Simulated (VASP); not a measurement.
# Mg (P6_3/mmc) in VASP: single point with PBEsol+D4

Aim: the single point of Mg with PBEsol+D4.

All numbers are computed with VASP 6.6.1; they aren't measurements. Logs are shortened: lines on timing, memory, paths and dates and some standing lists are left out, and cuts for length are marked.

## (1) The cell of the first run

Symmetry: P6_3/mmc, No. 194, hexagonal system. The conventional cell has a = 3.179 Å, b = 3.179 Å, c = 5.093 Å, α = 90.00°, β = 90.00°, γ = 120.00°. Within 4.1 Å of Mg (site symmetry -6m2) lie 12 Mg at 3.14 to 3.18 Å.

## (2) Single point, PBEsol+D4

The input, INCAR:

```
SYSTEM = Mg
PREC = Accurate
ENCUT = 600
EDIFF = 1E-6
ISMEAR = 0
SIGMA = 0.1
LREAL = .False.
LASPH = .True.
NELM = 120
ALGO = Normal
ISIF = 2
LWAVE = .False.
LCHARG = .False.
GGA = PS
IVDW = 13
NBANDS = 9
GGA_COMPAT = .False.
```

The input, KPOINTS:

```
regular mesh
0
Gamma
  15 15 8
  0 0 0
```

The input, POSCAR:

```
Mg
1.0
    3.1792313587      0.0000000000      0.0000000000
   -1.5896156793      2.7532951211      0.0000000000
    0.0000000000      0.0000000000      5.0929575687
Mg
2
Direct
    0.3333333333      0.6666666667      0.2500000000
    0.6666666667      0.3333333333      0.7500000000
```

Potentials or basis: VASP PAW PBE potentials, release 64 (Mg).

On the command line:

```
cat potpaw_PBE.64/Mg/POTCAR > POTCAR
mpirun -np 1 vasp_std > vasp.out
```

OUTCAR:

```text
SYSTEM = Mg
   PREC = Accurate
   ENCUT = 600
   EDIFF = 1E-6
   ISMEAR = 0
   LREAL = .False.
   LASPH = .True.
   NELM = 120
   ISIF = 2
   GGA = PS
   IVDW = 13

 ion  position               nearest neighbor table
   1  0.333  0.667  0.250-   2 3.14   2 3.14   2 3.14   2 3.14   2 3.14   2 3.14
   2  0.667  0.333  0.750-   1 3.14   1 3.14   1 3.14   1 3.14   1 3.14   1 3.14

  LATTYP: Found a hexagonal cell.
 ALAT       =     3.1792313587
 C/A-ratio  =     1.6019461920

  Lattice vectors:

 A1 = (   3.1792313587,   0.0000000000,   0.0000000000)
 A2 = (  -1.5896156793,   2.7532951211,   0.0000000000)
 A3 = (   0.0000000000,   0.0000000000,   5.0929575687)

Analysis of symmetry for initial positions (statically):
=====================================================================
 Subroutine PRICEL returns:
 Original cell was already a primitive cell.

 Routine SETGRP: Setting up the symmetry group for a
 hexagonal supercell.

 Subroutine GETGRP returns: Found 24 space group operations
 (whereof 12 operations were pure point group operations)
 out of a pool of 24 trial point group operations.

The static configuration has the point symmetry D_3d.
 The point group associated with its full space group is D_6h.

Analysis of symmetry for dynamics (positions and initial velocities):
=====================================================================
 Subroutine PRICEL returns:
 Original cell was already a primitive cell.

 Routine SETGRP: Setting up the symmetry group for a
 hexagonal supercell.

 Subroutine GETGRP returns: Found 24 space group operations
 (whereof 12 operations were pure point group operations)
 out of a pool of 24 trial point group operations.

The dynamic configuration has the point symmetry D_3d.
 The point group associated with its full space group is D_6h.

 Subroutine INISYM returns: Found 24 space group operations
 (whereof 12 operations are pure point group operations),
 and found     1 'primitive' translations

----------------------------------------------------------------------------------------

                                     Primitive cell

  volume of cell :      44.5805

  direct lattice vectors                    reciprocal lattice vectors
     3.179231359  0.000000000  0.000000000     0.314541437  0.181600583  0.000000000
    -1.589615679  2.753295121  0.000000000     0.000000000  0.363201167  0.000000000
     0.000000000  0.000000000  5.092957569     0.000000000  0.000000000  0.196349564

  length of vectors
     3.179231359  3.179231359  5.092957569     0.363201167  0.363201167  0.196349564

  position of ions in fractional coordinates (direct lattice)
     0.333333333  0.666666667  0.250000000
     0.666666667  0.333333333  0.750000000

  ion indices of the primitive-cell ions
   primitive index   ion index
                 1           1
                 2           2

----------------------------------------------------------------------------------------

 KPOINTS: regular mesh

Automatic generation of k-mesh.
 Grid dimensions read from file:
 generate k-points for:   15   15    8

 Generating k-lattice:

  Cartesian coordinates                     Fractional coordinates (reciprocal lattice)
     0.020969429  0.012106706  0.000000000     0.066666667  0.000000000  0.000000000
     0.000000000  0.024213411  0.000000000     0.000000000  0.066666667  0.000000000
     0.000000000  0.000000000  0.024543696     0.000000000  0.000000000  0.125000000

  Length of vectors
     0.024213411  0.024213411  0.024543696

  Shift w.r.t. Gamma in fractional coordinates (k-lattice)
     0.000000000  0.000000000  0.000000000

 Subroutine IBZKPT returns following result:
 ===========================================

 Found    135 irreducible k-points:

 Following reciprocal coordinates:
            Coordinates               Weight
  0.000000  0.000000  0.000000      1.000000
  0.066667  0.000000  0.000000      6.000000
  0.133333 -0.000000  0.000000      6.000000
  0.200000  0.000000  0.000000      6.000000
  0.266667 -0.000000  0.000000      6.000000
  0.333333 -0.000000  0.000000      6.000000
[... 16 lines left out ...]
  0.333333  0.200000  0.000000     12.000000
  0.400000  0.200000  0.000000      6.000000
 [... further k-points ...]
   k-points           NKPTS =    135   k-points in BZ     NKDIM =    135   number of bands    NBANDS=      9
   number of dos      NEDOS =    301   number of ions     NIONS =      2
   total plane-waves  NPLWV =  32928
   dimension x,y,z NGX =    28 NGY =   28 NGZ =   42
   dimension x,y,z NGXF=    56 NGYF=   56 NGZF=   84
   ions per type =               2
   NGX,Y,Z   is equivalent  to a cutoff of  14.64, 14.64, 13.71 a.u.
   NGXF,Y,Z  is equivalent  to a cutoff of  29.28, 29.28, 27.42 a.u.
 SYSTEM =  Mg
   PREC   = accura    normal or accurate (medium, high low for compatibility)
   ISTART =      0    job   : 0-new  1-cont  2-samecut
   ICHARG =      2    charge: 1-file 2-atom 10-const
   ISPIN  =      1    spin polarized calculation?
   LNONCOLLINEAR =      F non collinear calculations
   LSORBIT =      F    spin-orbit coupling
   LASPH  =      T    aspherical Exc in radial PAW
   ENCUT  =  600.0 eV  44.10 Ry    6.64 a.u.   6.35  6.35 10.17*2*pi/ulx,y,z
   NELM   =    120;   NELMIN=  2; NELMDL= -5     # of ELM steps
   EDIFF  = 0.1E-05   stopping-criterion for ELM
   LREAL  =      F    real-space projection
   EDIFFG = 0.1E-04   stopping-criterion for IOM
   NSW    =      0    number of steps for IOM
   IBRION =     -1    ionic relax: 0-MD 1-quasi-New 2-CG
   NFREE  =      0    steps in history (QN), initial steepest desc. (CG)
   ISIF   =      2    stress and relaxation
   ISYM   =      2    0-nonsym 1-usesym 2-fastsym
   POTIM  = 0.5000    time-step for ionic-motion
   TEBEG  =    0.0;   TEEND  =   0.0 temperature during run
   PSTRESS=    0.0 pullay stress
   NELECT =       4.0000    total number of electrons
   NUPDOWN=      -1.0000    fix difference up-down
   EMIN   =  10.00;   EMAX   =-10.00  energy-range for DOS
   EFERMI =   0.00;   METHOD = LEGACY
   ISMEAR =     0;   SIGMA  =   0.10  broadening in eV -4-tet -1-fermi 0-gaus
   EFERMI_NEDOS =   21; number of points for ismear=-14 and -15
   IALGO  =     38    algorithm
   IMIX   =      4    mixing-type and parameters
     AMIX     =   0.40;   BMIX     =  1.00
     AMIX_MAG =   1.60;   BMIX_MAG =  1.00
  volume/ion in A,a.u.               =      22.29       150.42
  Fermi-wavevector in a.u.,A,eV,Ry     =   0.732903  1.384986  7.308326  0.537147
  Thomas-Fermi vector in A             =   1.825480
   LORBIT       =      0    0 simple, 1 ext, 2 COOP (PROOUT), +10 PAW based schemes
   GGA     = PS    functional components
   LHFCALC =     F    Hartree Fock is set to
   AEXX    =    0.0000 exact exchange contribution
   IVDW    =    13    specifies the selected vdW correction
   LEPSILON=     F    determine dielectric tensor
   LRPA    =     F    only Hartree local field effects (RPA)
 non-spin polarized calculation
 Gauss-broadening in eV      SIGMA  =   0.10
  energy-cutoff  :      600.00
  volume of cell :       44.58
 maximum number of plane-waves:      1508
 NGX is ok and might be reduce to    28

 number of electron       4.0000000 magnetization

 Free energy of the ion-electron system (eV)
  ---------------------------------------------------
  ext. energy  EPLUGINS =         0.00000000
  ---------------------------------------------------
  free energy    TOTEN  =        -3.44964907 eV

  energy without entropy =       -3.44491644  energy(sigma->0) =       -3.44728276

 E-fermi :   2.7436     XC(G=0):  -8.6264

 val. band max:        2.7185775947   @ k =   0.3333   0.1333   0.1250
 cond. band min:       2.7518226994   @ k =   0.2667   0.2667   0.2500
 fundamental gap:      0.0332451047
 Fermi energy:         2.7435882172

 k-point     1 :       0.0000    0.0000    0.0000
  band No.  band energies     occupation
      1      -4.3105      2.00000
      2       1.0842      2.00000
      3       1.6356      2.00000
      4      13.6999      0.00000
      5      13.6999      0.00000
      6      13.8456      0.00000
      7      13.8456      0.00000
      8      14.7944      0.00000
      9      16.3124      0.00000

 k-point     2 :       0.0667    0.0000    0.0000
  band No.  band energies     occupation
      1      -4.2220      2.00000
      2       1.1646      2.00000
      3       1.7212      2.00000
      4      11.9460      0.00000
      5      12.7421      0.00000
      6      13.5701      0.00000
      7      14.9275      0.00000
      8      15.6380      0.00000
      9      16.6876      0.00000

 k-point     3 :       0.1333   -0.0000    0.0000
  band No.  band energies     occupation
      1      -3.9572      2.00000
      2       1.4059      2.00000
      3       1.9756      2.00000
      4       9.8881      0.00000
      5      11.8587      0.00000
      6      12.6156      0.00000
      7      14.7070      0.00000
      8      15.4616      0.00000
      9      16.0505      0.00000

 k-point     4 :       0.2000    0.0000    0.0000
  band No.  band energies     occupation
      1      -3.5175      2.00000
      2       1.8083      2.00000
      3       2.3904      2.00000
      4       7.9202      0.00000
      5      11.1224      0.00000
      6      11.6032      0.00000
      7      12.7419      0.00000
      8      14.1530      0.00000
      9      15.7349      0.00000

 k-point     5 :       0.2667   -0.0000    0.0000
  band No.  band energies     occupation
      1      -2.9054      2.00000
      2       2.3723      2.00000
      3       2.9370      0.00623
      4       6.1098      0.00000
      5      10.5342      0.00000
      6      10.5424      0.00000
      7      10.8948      0.00000
      8      12.9315      0.00000
      9      15.0732      0.00000

 k-point     6 :       0.3333   -0.0000    0.0000
  band No.  band energies     occupation
      1      -2.1244      2.00000
      2       3.0982      0.00000
      3       3.3896      0.00000
      4       4.6883      0.00000
      5       9.1951      0.00000
      6       9.3885      0.00000
      7      10.0939      0.00000
      8      12.0280      0.00000
      9      14.5703      0.00000
[... 169 lines left out ...]
 k-point    21 :       0.2000    0.2000    0.0000
  band No.  band energies     occupation
      1      -1.9518      2.00000
      2       3.2596      0.00000
      3       3.6822      0.00000
      4       5.5070      0.00000
      5       6.1607      0.00000
      6      10.2802      0.00000
      7      10.9283      0.00000
      8      11.2090      0.00000
      9      12.1639      0.00000

 k-point    22 :       0.2667    0.2000    0.0000
  band No.  band energies     occupation
      1      -1.0937      2.00000
      2       3.6444      0.00000
      3       4.0666      0.00000
      4       4.6191      0.00000
      5       5.8427      0.00000
      6       8.9069      0.00000
      7      10.0235      0.00000
      8      10.2684      0.00000
      9      11.5265      0.00000

 k-point    23 :       0.3333    0.2000    0.0000
  band No.  band energies     occupation
      1      -0.0759      2.00000
      2       2.3893      2.00000
      3       4.6318      0.00000
      4       5.0319      0.00000
      5       6.2263      0.00000
      6       7.4835      0.00000
      7       8.8113      0.00000
      8       9.9878      0.00000
      9      11.2397      0.00000

 k-point    24 :       0.4000    0.2000    0.0000
  band No.  band energies     occupation
      1       1.0735      2.00000
      2       1.1123      2.00000
      3       4.6289      0.00000
      4       5.9997      0.00000
      5       6.3579      0.00000
      6       6.6873      0.00000
      7       8.1213      0.00000
      8       9.8990      0.00000
      9      11.1506      0.00000

 [... further k-points ...]

------------------------ aborting loop because EDIFF is reached ----------------------------------------

  DFT-D4 for vdW energy calculation

  Edisp (eV):   -0.08997

  FORCE on cell =-STRESS in cart. coord.  units (eV):
  Direction    XX          YY          ZZ          XY          YZ          ZX
  --------------------------------------------------------------------------------------
  -------------------------------------------------------------------------------------
  Total      -0.00370    -0.00370    -0.00559    -0.00000    -0.00000     0.00000
  in kB      -0.13288    -0.13288    -0.20081    -0.00000    -0.00000     0.00000
  external pressure =       -0.16 kB  Pullay stress =        0.00 kB

 VOLUME and BASIS-vectors are now :
 -----------------------------------------------------------------------------
  energy-cutoff  :      600.00
  volume of cell :       44.58
      direct lattice vectors                 reciprocal lattice vectors
     3.179231359  0.000000000  0.000000000     0.314541437  0.181600583  0.000000000
    -1.589615679  2.753295121  0.000000000     0.000000000  0.363201167  0.000000000
     0.000000000  0.000000000  5.092957569     0.000000000  0.000000000  0.196349564

 POSITION                                       TOTAL-FORCE (eV/Angst)
 -----------------------------------------------------------------------------------
     -0.00000      1.83553      1.27324        -0.000000      0.000000      0.000000
      1.58962      0.91777      3.81972         0.000000     -0.000000      0.000000
 -----------------------------------------------------------------------------------
    total drift:                               -0.000000      0.000000     -0.000000

  FREE ENERGIE OF THE ION-ELECTRON SYSTEM (eV)
  ---------------------------------------------------
  free  energy   TOTEN  =        -3.5396172671 eV

  energy  without entropy=       -3.5348846318  energy(sigma->0) =       -3.53725095
```

Run time: 42 s. Hardware: 1 thread of Intel Xeon 8481C, shared host; peak memory 0.21 GiB.

What came out:

| Property | Result |
| --- | --- |
| Free energy | -3.5396 eV |
| Pressure | 0.0 GPa |
| Band gap on the k mesh | zero (bands 2 and 3 overlap by 2.01 eV) |
| Dispersion energy per atom | -0.045 eV |

Levels at points of the mesh, in eV from the Fermi level:
| k point | band 1 | band 2 | band 3 | band 4 | band 5 | band 6 | band 7 |
| --- | --- | --- | --- | --- | --- | --- | --- |
| (0.00, 0.00, 0.00) | -7.05 | -1.66 | -1.11 | 10.96 | 10.96 | 11.10 | 11.10 |
| (0.00, 0.00, 0.50) | -5.61 | -5.61 | 5.33 | 5.33 | 11.72 | 11.72 | 11.72 |

Caveat: the PAW data sets were made with another functional, which shifts forces and pressure a little.

The gap in the log of VASP goes by the Fermi energy; the results here count the filled bands.